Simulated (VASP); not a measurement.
**AlAs: single point with r2SCAN**

Crystal: AlAs.

```
Al As
1.0
     0.00000    2.83731    2.83731
     2.83731    0.00000    2.83731
     2.83731    2.83731    0.00000
Al As
1 1
Direct
  0.00000 0.00000 0.00000
  0.25000 0.25000 0.25000
```

| Quantity | Value |
| --- | --- |
| Program | VASP 6.6.1 |
| Task | single point |
| Functional | r2SCAN |
| Potentials or basis | VASP PAW PBE potentials, release 64 (Al, As) |
| Cutoff | 550 eV |
| k mesh | 8 × 8 × 8 |
| Occupations | gaussian, width 0.02 eV |
| Spin | no spin polarisation |
| Dipole correction | no |
| Further INCAR settings | ALGO = Normal; EDIFF = 1e-06; NBANDS = 11 |

```
Pressure               : 0.1 GPa
Band gap on the k mesh : 1.80 eV (least direct gap 2.64 eV)
```

Levels at points of the mesh, in eV from the valence-band top:
```csv
k point,band 1,band 2,band 3,band 4,band 5,band 6,band 7,band 8,band 9
"(0.00, 0.00, 0.00)",-12.28,0.00,0.00,0.00,2.64,4.70,4.70,4.70,9.51
"(0.50, 0.00, 0.00)",-10.81,-5.66,-0.85,-0.85,2.62,5.10,5.10,8.38,12.01
"(0.50, 0.50, 0.00)",-10.24,-5.51,-2.23,-2.23,1.80,2.68,11.12,11.12,12.62
```

Run time: 79 s on 1 thread of AMD EPYC 7R43 64-Core Processor (Zen 3) (shared host), peak memory 0.15 GiB.

Caveat: the PAW data sets were made with another functional, which shifts forces and pressure a little. A k mesh can miss the band edges.
